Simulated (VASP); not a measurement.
# HgTe (P1) in VASP: a series of runs

HgTe is run at these levels: PBE; tasks: single point.

Program: VASP 6.6.1. These are calculated values, not measurements. Logs are shortened: lines on timing, memory, paths and dates and some standing lists are left out, and cuts for length are marked.

## (1) The cell of the first run

The typed cell holds 2 atoms: a = 4.581 Å, b = 4.581 Å, c = 4.581 Å, α = 96.66°, β = 96.66°, γ = 140.19°.

## (2) Single point, PBE

INCAR

```
SYSTEM = HgTe
PREC = Accurate
ENCUT = 520
EDIFF = 1E-7
ISMEAR = -1
SIGMA = 0.05
LREAL = .FALSE.
LASPH = .TRUE.
NELM = 80
ALGO = Normal
ISIF = 2
LWAVE = .FALSE.
LCHARG = .FALSE.
GGA = PE
NBANDS = 16
```

KPOINTS

```
Automatic mesh
0
G
  7 7 5
  0 0 0
```

POSCAR

```
HgTe
1.0
   -3.0456030000      3.0456030000      1.5594100000
    3.0456030000     -3.0456030000      1.5594100000
    3.0456030000      3.0456030000     -1.5594100000
Hg Te
1 1
Direct
    0.7586440000      0.2543250000      0.5043020000
   -0.0049470000     -0.0030370000     -0.0017520000
```

Potentials or basis: VASP PAW PBE potentials, release 64 (Hg, Te).

Launch:

```sh
cat potpaw_PBE.64/Hg/POTCAR potpaw_PBE.64/Te/POTCAR > POTCAR
mpirun -np 1 vasp_std > vasp.out
```

OUTCAR:

```text
SYSTEM = HgTe
   PREC = Accurate
   ENCUT = 520
   EDIFF = 1E-7
   ISMEAR = -1
   LREAL = .FALSE.
   LASPH = .TRUE.
   NELM = 80
   ISIF = 2
   GGA = PE

 ion  position               nearest neighbor table
   1  0.759  0.254  0.504-   2 3.11   2 3.14   2 3.14   2 3.19
   2  0.995  0.997  0.998-   1 3.11   1 3.14   1 3.14   1 3.19

  LATTYP: Found a body centered tetragonal cell.
 ALAT       =     6.0912060000
 C/A-ratio  =     0.5120201156

  Lattice vectors:

 A1 = (  -3.0456030000,   3.0456030000,   1.5594100000)
 A2 = (   3.0456030000,  -3.0456030000,   1.5594100000)
 A3 = (   3.0456030000,   3.0456030000,  -1.5594100000)

Analysis of symmetry for initial positions (statically):
=====================================================================
 Subroutine PRICEL returns:
 Original cell was already a primitive cell.

 Routine SETGRP: Setting up the symmetry group for a
 body centered tetragonal supercell.

 Subroutine GETGRP returns: Found  1 space group operations
 (whereof  1 operations were pure point group operations)
 out of a pool of 16 trial point group operations.

The static configuration has the point symmetry C_1 .

Analysis of symmetry for dynamics (positions and initial velocities):
=====================================================================
 Subroutine PRICEL returns:
 Original cell was already a primitive cell.

 Routine SETGRP: Setting up the symmetry group for a
 body centered tetragonal supercell.

 Subroutine GETGRP returns: Found  1 space group operations
 (whereof  1 operations were pure point group operations)
 out of a pool of 16 trial point group operations.

The dynamic configuration has the point symmetry C_1 .

 Subroutine INISYM returns: Found  1 space group operations
 (whereof  1 operations are pure point group operations),
 and found     1 'primitive' translations

----------------------------------------------------------------------------------------

                                     Primitive cell

  volume of cell :      57.8585

  direct lattice vectors                    reciprocal lattice vectors
    -3.045603000  3.045603000  1.559410000     0.000000000  0.164171102  0.320634086
     3.045603000 -3.045603000  1.559410000     0.164171102  0.000000000  0.320634086
     3.045603000  3.045603000 -1.559410000     0.164171102  0.164171102  0.000000000

  length of vectors
     4.580737366  4.580737366  4.580737366     0.360219888  0.360219888  0.232172999

  position of ions in fractional coordinates (direct lattice)
     0.758644000  0.254325000  0.504302000
     0.995053000  0.996963000  0.998248000

  ion indices of the primitive-cell ions
   primitive index   ion index
                 1           1
                 2           2

----------------------------------------------------------------------------------------

 KPOINTS: Automatic mesh

Automatic generation of k-mesh.
 Grid dimensions read from file:
 generate k-points for:    7    7    5

 Generating k-lattice:

  Cartesian coordinates                     Fractional coordinates (reciprocal lattice)
     0.000000000  0.023453015  0.045804869     0.142857143  0.000000000  0.000000000
     0.023453015  0.000000000  0.045804869     0.000000000  0.142857143  0.000000000
     0.032834220  0.032834220  0.000000000     0.000000000  0.000000000  0.200000000

  Length of vectors
     0.051459984  0.051459984  0.046434600

  Shift w.r.t. Gamma in fractional coordinates (k-lattice)
     0.000000000  0.000000000  0.000000000

 -----------------------------------------------------------------------------
|                                                                             |
|           W    W    AA    RRRRR   N    N  II  N    N   GGGG   !!!           |
|           W    W   A  A   R    R  NN   N  II  NN   N  G    G  !!!           |
|           W    W  A    A  R    R  N N  N  II  N N  N  G       !!!           |
|           W WW W  AAAAAA  RRRRR   N  N N  II  N  N N  G  GGG   !            |
|           WW  WW  A    A  R   R   N   NN  II  N   NN  G    G                |
|           W    W  A    A  R    R  N    N  II  N    N   GGGG   !!!           |
|                                                                             |
|     Your reciprocal lattice and k-lattice belong to different lattice       |
|     classes:                                                                |
|                                                                             |
|        The reciprocal lattice is body-centered tetragonal,                  |
|        whereas your k-lattice is base-centered monoclinic.                  |
|                                                                             |
|     Results are often still useful ...                                      |
|                                                                             |
 -----------------------------------------------------------------------------

 WARNING: IBZKPT: internal override: KBLOWUP is changed to .FALSE.
      ... skipping the blow-up phase ...

 Subroutine IBZKPT returns following result:
 ===========================================

 Found    123 irreducible k-points:

 Following reciprocal coordinates:
            Coordinates               Weight
  0.000000  0.000000  0.000000      1.000000
  0.142857 -0.000000  0.000000      2.000000
  0.285714 -0.000000  0.000000      2.000000
  0.428571 -0.000000  0.000000      2.000000
 -0.000000  0.142857  0.000000      2.000000
  0.142857  0.142857  0.000000      2.000000
[... 16 lines left out ...]
 -0.428571  0.428571  0.000000      2.000000
 -0.285714  0.428571  0.000000      2.000000
 [... further k-points ...]
   k-points           NKPTS =    123   k-points in BZ     NKDIM =    123   number of bands    NBANDS=     16
   number of dos      NEDOS =    301   number of ions     NIONS =      2
   total plane-waves  NPLWV =  46656
   dimension x,y,z NGX =    36 NGY =   36 NGZ =   36
   dimension x,y,z NGXF=    72 NGYF=   72 NGZF=   72
   ions per type =               1   1
   NGX,Y,Z   is equivalent  to a cutoff of  13.07, 13.07, 13.07 a.u.
   NGXF,Y,Z  is equivalent  to a cutoff of  26.13, 26.13, 26.13 a.u.
 SYSTEM =  HgTe
   PREC   = accura    normal or accurate (medium, high low for compatibility)
   ISTART =      0    job   : 0-new  1-cont  2-samecut
   ICHARG =      2    charge: 1-file 2-atom 10-const
   ISPIN  =      1    spin polarized calculation?
   LNONCOLLINEAR =      F non collinear calculations
   LSORBIT =      F    spin-orbit coupling
   LASPH  =      T    aspherical Exc in radial PAW
   ENCUT  =  520.0 eV  38.22 Ry    6.18 a.u.   8.52  8.52  8.52*2*pi/ulx,y,z
   NELM   =     80;   NELMIN=  2; NELMDL= -5     # of ELM steps
   EDIFF  = 0.1E-06   stopping-criterion for ELM
   LREAL  =      F    real-space projection
   EDIFFG = 0.1E-05   stopping-criterion for IOM
   NSW    =      0    number of steps for IOM
   IBRION =     -1    ionic relax: 0-MD 1-quasi-New 2-CG
   NFREE  =      0    steps in history (QN), initial steepest desc. (CG)
   ISIF   =      2    stress and relaxation
   ISYM   =      2    0-nonsym 1-usesym 2-fastsym
   POTIM  = 0.5000    time-step for ionic-motion
   TEBEG  =    0.0;   TEEND  =   0.0 temperature during run
   PSTRESS=    0.0 pullay stress
   NELECT =      18.0000    total number of electrons
   NUPDOWN=      -1.0000    fix difference up-down
   EMIN   =  10.00;   EMAX   =-10.00  energy-range for DOS
   EFERMI =   0.00;   METHOD = LEGACY
   ISMEAR =    -1;   SIGMA  =   0.05  broadening in eV -4-tet -1-fermi 0-gaus
   EFERMI_NEDOS =   21; number of points for ismear=-14 and -15
   IALGO  =     38    algorithm
   IMIX   =      4    mixing-type and parameters
     AMIX     =   0.40;   BMIX     =  1.00
     AMIX_MAG =   1.60;   BMIX_MAG =  1.00
  volume/ion in A,a.u.               =      28.93       195.22
  Fermi-wavevector in a.u.,A,eV,Ry     =   1.109286  2.096246 16.742166  1.230515
  Thomas-Fermi vector in A             =   2.245823
   LORBIT       =      0    0 simple, 1 ext, 2 COOP (PROOUT), +10 PAW based schemes
   GGA     = PE    functional components
   LHFCALC =     F    Hartree Fock is set to
   AEXX    =    0.0000 exact exchange contribution
   IVDW    =     0    specifies the selected vdW correction
   LEPSILON=     F    determine dielectric tensor
   LRPA    =     F    only Hartree local field effects (RPA)
 non-spin polarized calculation
  energy-cutoff  :      520.00
  volume of cell :       57.86
 maximum number of plane-waves:      1574
 NGX is ok and might be reduce to    36
   NGX = 17   NGY = 17   NGZ = 17

 number of electron      18.0000000 magnetization

 Free energy of the ion-electron system (eV)
  ---------------------------------------------------
  ext. energy  EPLUGINS =         0.00000000
  ---------------------------------------------------
  free energy    TOTEN  =        -3.29247480 eV

  energy without entropy =       -3.28557779  energy(sigma->0) =       -3.28902630

 E-fermi :   4.6151     XC(G=0):  -9.8250

 val. band max:        4.5790415624   @ k =  -0.1429   0.1429   0.2000
 cond. band min:       4.6453661039   @ k =   0.1429  -0.1429   0.4000
 fundamental gap:      0.0663245415
 Fermi energy:         4.6150504165

 k-point     1 :       0.0000    0.0000    0.0000
  band No.  band energies     occupation
      1      -8.1009      2.00000
      2      -2.8780      2.00000
      3      -2.1888      2.00000
      4      -2.1135      2.00000
      5      -1.6800      2.00000
      6      -1.6778      2.00000
[... 8 lines left out ...]
     15      14.5092      0.00000
     16      15.6001      0.00000

 k-point     2 :       0.1429   -0.0000    0.0000
  band No.  band energies     occupation
      1      -7.7810      2.00000
      2      -2.5840      2.00000
      3      -2.1505      2.00000
      4      -2.1385      2.00000
      5      -1.8374      2.00000
      6      -1.8307      2.00000
[... 8 lines left out ...]
     15      14.1874      0.00000
     16      14.3793      0.00000

 k-point     3 :       0.2857   -0.0000    0.0000
  band No.  band energies     occupation
      1      -6.8994      2.00000
      2      -2.2167      2.00000
      3      -2.2099      2.00000
      4      -2.0824      2.00000
      5      -1.9952      2.00000
      6      -1.9246      2.00000
[... 8 lines left out ...]
     15      12.7625      0.00000
     16      14.4117      0.00000
[... 362 lines left out ...]
 k-point    23 :      -0.4286    0.4286    0.0000
  band No.  band energies     occupation
      1      -7.6374      2.00000
      2      -2.9318      2.00000
      3      -2.4760      2.00000
      4      -2.4207      2.00000
      5      -1.6662      2.00000
      6      -1.6286      2.00000
[... 8 lines left out ...]
     15      14.9053      0.00000
     16      16.4800      0.00000

 k-point    24 :      -0.2857    0.4286    0.0000
  band No.  band energies     occupation
      1      -7.4374      2.00000
      2      -2.6013      2.00000
      3      -2.3573      2.00000
      4      -2.2378      2.00000
      5      -1.8194      2.00000
      6      -1.7660      2.00000
[... 8 lines left out ...]
     15      15.2816      0.00000
     16      15.7275      0.00000

 [... further k-points ...]
[... 5 lines left out ...]
  --------------------------------------------------------------------------------------
  -------------------------------------------------------------------------------------
  Total        0.2342243      0.3074331     -0.7017703      0.0331792      0.0044630      0.0115315
  in kB        6.4859799      8.5132299    -19.4329466      0.9187754      0.1235859      0.3193223
  external PRESSURE =      -1.4779123 kB  Pullay stress =       0.0000000 kB

 VOLUME and BASIS-vectors are now :
 -----------------------------------------------------------------------------
  energy-cutoff  :      520.00
  volume of cell :       57.86
      direct lattice vectors                 reciprocal lattice vectors
    -3.045603000  3.045603000  1.559410000     0.000000000  0.164171102  0.320634086
     3.045603000 -3.045603000  1.559410000     0.164171102  0.000000000  0.320634086
     3.045603000  3.045603000 -1.559410000     0.164171102  0.164171102  0.000000000

 POSITION                                       TOTAL-FORCE (eV/Angst)
 -----------------------------------------------------------------------------------
     -0.00005      3.07186      0.79322        -0.000846     -0.070829     -0.000352
      3.04608      3.03445      1.54969         0.000846      0.070829      0.000352
 -----------------------------------------------------------------------------------
    total drift:                               -0.000000     -0.000130      0.000011

  FREE ENERGIE OF THE ION-ELECTRON SYSTEM (eV)
  ---------------------------------------------------
  free  energy   TOTEN  =        -3.2924748014 eV

  energy  without entropy=       -3.2855777907  energy(sigma->0) =       -3.28902630
```

It took 1.7 min on 1 thread of Intel Xeon Platinum 8259CL at 2.50GHz (Skylake/Cascade Lake), shared host; peak memory 0.28 GiB.

Results:

* Free energy: -3.2925 eV
* Pressure: -0.1 GPa
* Largest force: 0.071 eV/Å
* Band gap on the k mesh: zero (band 9 reaches 5.52 eV, above the bottom of band 10 at 2.61 eV)

Forces in eV/Å, atoms in the order of the input:
```
Hg  -0.001 -0.071  0.000
Te   0.001  0.071  0.000
```

Caveat: spin-orbit coupling is left out, which moves the levels of the heavy elements.

## (3) Single point, PBE

INCAR

```
PREC = Accurate
ENCUT = 520
EDIFF = 1E-7
ISMEAR = -1
SIGMA = 0.025
LREAL = False
LASPH = True
NELM = 100
ALGO = Normal
ISIF = 2
LWAVE = False
LCHARG = False
GGA = PE
NBANDS = 16
```

KPOINTS

```
Automatic mesh
0
Gamma
  7 7 5
```

POSCAR is that of step 2.

Potentials or basis: VASP PAW PBE potentials, release 64 (Hg, Te).

Launch:

```sh
cat potpaw_PBE.64/Hg/POTCAR potpaw_PBE.64/Te/POTCAR > POTCAR
mpirun -np 1 vasp_std > vasp.out
```

It took 2.1 min on 1 thread of Intel Xeon Platinum 8259CL at 2.50GHz (Skylake/Cascade Lake), shared host; peak memory 0.28 GiB.

The run converged. Its results:

| Quantity | Value |
| --- | --- |
| Free energy | -3.2900 eV |
| Pressure | -0.2 GPa |
| Largest force | 0.072 eV/Å |
| Band gap on the k mesh | zero (band 9 reaches 5.52 eV, above the bottom of band 10 at 2.61 eV) |

Forces on the atoms (eV/Å):
```
Hg   0.000 -0.072 -0.003
Te   0.000  0.072  0.003
```

Stress tensor (GPa, compression positive):
```
 0.64  0.08  0.03
 0.08  0.82  0.02
 0.03  0.02 -1.92
```

Levels at points of the mesh, in eV from the Fermi level:
| k point | band 7 | band 8 | band 9 | band 10 | band 11 | band 12 |
| --- | --- | --- | --- | --- | --- | --- |
| (0.00, 0.00, 0.00) | -3.60 | -2.66 | -2.64 | 3.14 | 4.46 | 6.75 |

Caveat: spin-orbit coupling is left out, which moves the levels of the heavy elements.

## (4) Single point, PBE

INCAR

```
PREC = Accurate
ENCUT = 520
EDIFF = 1E-6
ISMEAR = -1
SIGMA = 0.01
LREAL = F
LASPH = T
NELM = 100
ALGO = Normal
ISIF = 2
LWAVE = F
LCHARG = F
GGA = PE
NBANDS = 16
```

KPOINTS is that of step 3.

POSCAR is that of step 3.

Launch:

```sh
cat potpaw_PBE.64/Hg/POTCAR potpaw_PBE.64/Te/POTCAR > POTCAR
mpirun -np 1 vasp_std > vasp.out
```

Wall time 1.9 min (1 thread of Intel Xeon Platinum 8259CL at 2.50GHz (Skylake/Cascade Lake), shared host); peak memory 0.28 GiB.

It converged, with:

```
Free energy            : -3.2895 eV
Pressure               : -0.1 GPa
Largest force          : 0.073 eV/Å
Band gap on the k mesh : zero (band 9 reaches 5.52 eV, above the bottom of band 10 at 2.61 eV)
```

Forces on the atoms (eV/Å):
```
Hg   0.000 -0.072 -0.004
Te   0.000  0.072  0.004
```

Stress tensor (GPa, compression positive):
```
 0.67  0.09  0.05
 0.09  0.79  0.02
 0.05  0.02 -1.89
```

Levels at points of the mesh, in eV from the Fermi level:
```
           k point  band 5  band 6  band 7  band 8  band 9  band 10  band 11  band 12  band 13  band 14
(0.00, 0.00, 0.00)   -6.29   -6.29   -3.59   -2.65   -2.64     3.15     4.46     6.76     6.78     8.76
```

Caveat: spin-orbit coupling is left out, which moves the levels of the heavy elements.

(Continued in part 2 of 2.)
